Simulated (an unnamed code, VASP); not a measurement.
Two plane-wave programs on ZnCu

The input INCAR:

```
PREC = Accurate ; ENCUT = 520
EDIFF = 1E-7 ; ISMEAR = 0
SIGMA = 0.15 ; LREAL = F
LASPH = T ; NELM = 60
ALGO = Fast ; ISIF = 2
LWAVE = F ; LCHARG = F
GGA = PE ; NBANDS = 18
```

KPOINTS

```
Automatic mesh
0
Gamma
  18 18 18
```

POSCAR

```
ZnCu
1.0
    2.6238288076      0.0000000000      0.0000000000
    0.0000000000      2.6238288076      0.0000000000
    0.0000000000      0.0000000000      3.7100939339
Zn Cu
1 1
Direct
    0.5000000000      0.5000000000      0.5000000000
    0.0000000000      0.0000000000      0.0000000000
```

Input for the unnamed code:

```yaml
crystal:
  lattice:
    - [2.6238288076, 0.0, 0.0]
    - [0.0, 2.6238288076, 0.0]
    - [0.0, 0.0, 3.7100939339]
  atoms:
    - { symbol: Zn, position: [0.5, 0.5, 0.5] }
    - { symbol: Cu, position: [0.0, 0.0, 0.0] }
basis:
  ecutwfc: 420
kpoints:
  mp_grid: { grid: [18, 18, 18] }
hamiltonian:
  xc: pbe
scf:
  occupations: { method: gaussian, width: 0.15 }
output:
  forces: true
  stress: true
  eigenvalues: true
```

Alike in both runs: task single point; functional PBE; k mesh 18 × 18 × 18; occupations gaussian, width 0.15 eV; no spin polarisation.

|  | VASP | unnamed code |
| --- | --- | --- |
| version | VASP 6.6.1 | unnamed code |
| potentials or method | VASP PAW PBE potentials, release 64 (Zn, Cu) | scalar-relativistic, plane waves, PAW |
| plane-wave cutoff (eV) | 520 | 420 |
| valence electrons in the cell | 23 | 31 |

```tsv
	VASP	unnamed code	unnamed code less VASP
gap on the k mesh at the Fermi level (eV)	none	none	-
pressure (GPa)	2.8	2.4	-0.32
traceless stress, the component that is largest in VASP (GPa)	-1.48	-1.47	+0.010
```

A gap of «none» marks a metal or a gap that the smearing closes. The functional is the same, so the differences come from potentials, cutoffs and numerics. VASP's potentials hold 23 valence electrons a cell and the unnamed code's 31, so a difference there can come from the potentials and not from the codes.

Cost of the runs:

- unnamed code: 22 s of wall time on 1 thread of an Arm Neoverse N1, started by `dft run input.yaml --threads 1 --pin off --max-ram 2560MiB --backend cpu --events-out ev --progress --plain --runs-dir out`.

Each time is that of a single run on a host shared with other jobs, which can slow it. A time includes anything else that the run computed. The unnamed code was a development build.
